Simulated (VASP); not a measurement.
Set up this calculation in VASP 6.6.1, as the native input.

```yaml
Task: single point
Functional: LDA
Potentials_or_basis: VASP PAW LDA potentials, release 64 (Mo_sv, Pd)
Cutoff: 520 eV
k_mesh: 8 × 8 × 4
Occupations: fermi-dirac, width 0.15 eV
Spin: no spin polarisation
Dipole_correction: no
Further_INCAR_settings: ALGO = Normal; EDIFF = 1e-07; NBANDS = 19
```

The structure of MoPd lies in POSCAR:

```
MoPd
1.0
    2.7939000000      0.0000000000      0.0000000000
   -1.3969500000      2.4195800000      0.0000000000
    0.0000000000      0.0000000000      4.5663700000
Mo Pd
1 1
Direct
    0.6612803869      0.3289700000      0.5247000000
    0.3378300000      0.6529100000      0.0016800000
```

These files were run (other wordings do the same):

INCAR

```
PREC = Accurate
ENCUT = 520
EDIFF = 1E-7
ISMEAR = -1
SIGMA = 0.15
LREAL = False
LASPH = True
NELM = 60
ALGO = Normal
ISIF = 2
LWAVE = False
LCHARG = False
GGA = CA
NBANDS = 19
```

KPOINTS

```
regular mesh
0
Gamma
  8 8 4
```

Potentials or basis: VASP PAW LDA potentials, release 64 (Mo_sv, Pd).

The run is started by

```bash
$ cat potpaw_LDA.64/Mo_sv/POTCAR potpaw_LDA.64/Pd/POTCAR > POTCAR
$ mpirun -np 1 vasp_std > vasp.out
```

It gave:

* Pressure: -12.9 GPa
* Largest force: 0.723 eV/Å
* Band gap on the k mesh: zero (band 12 reaches 12.00 eV, above the bottom of band 13 at 10.17 eV)

Run time: 39 s on 1 thread of Intel(R) Xeon(R) Platinum 8488C (Sapphire Rapids), on a shared host, peak memory 0.2 GiB.
